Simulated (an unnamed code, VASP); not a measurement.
## Ti2Al: VASP beside the unnamed code

```
Ti Al
1.0
     0.00002    0.00046   -2.72245
     2.27756   -3.94503    0.00064
    -6.82971   -3.94331    0.00070
Ti Al
4 2
Direct
  0.49996 0.49983 0.83335
  0.49994 0.00006 0.33335
  0.50004 0.99995 0.66664
  0.50007 0.50016 0.16666
  0.99999 0.50001 0.49999
  0.99999 0.99999 0.00001
```

Change from the starting cell: cell x2, atoms moved at random (sigma 0.05 Å) and cell strained at random (1.5 %), then relaxed without symmetry.

Alike in both runs: functional PBE; k mesh 8 × 6 × 4; occupations gaussian, width 0.2 eV; no spin polarisation.

The unnamed code relaxed the structure, and its values are those at the end. VASP's run is a single point on that final structure, the one shown.

```csv
,VASP,unnamed code
version,VASP 6.6.1,unnamed code
potentials or method,"VASP PAW PBE potentials, release 64 (Ti_sv, Al)","scalar-relativistic, plane waves, PAW"
plane-wave cutoff (eV),550,420
valence electrons in the cell,54,54
```

```tsv
	VASP	unnamed code	unnamed code less VASP
gap on the k mesh at the Fermi level (eV)	none	none	-
pressure (GPa)	-0.1	0.0	+0.10
```

A gap of «none» marks a metal or a gap that the smearing closes.

Time and hardware:

|  | VASP | unnamed code |
| --- | --- | --- |
| wall time | not given | 295 s |
| run on | 4 cores (one MPI rank each) | 1 thread |
| processor | AMD EPYC 7R13 (Zen 3) | Intel Xeon at 2.5 GHz (Skylake/Cascade Lake) |
| launch command | `mpirun -np 4 vasp_std > vasp.out` | `dft run input.yaml --threads 1 --pin off --max-ram 2560MiB --backend cpu --events-out ev --progress --plain --runs-dir out` |

Each run was timed once on a shared host, so it is rough. The unnamed code's time covers its whole relaxation, of 5 steps. The unnamed code was a development build.
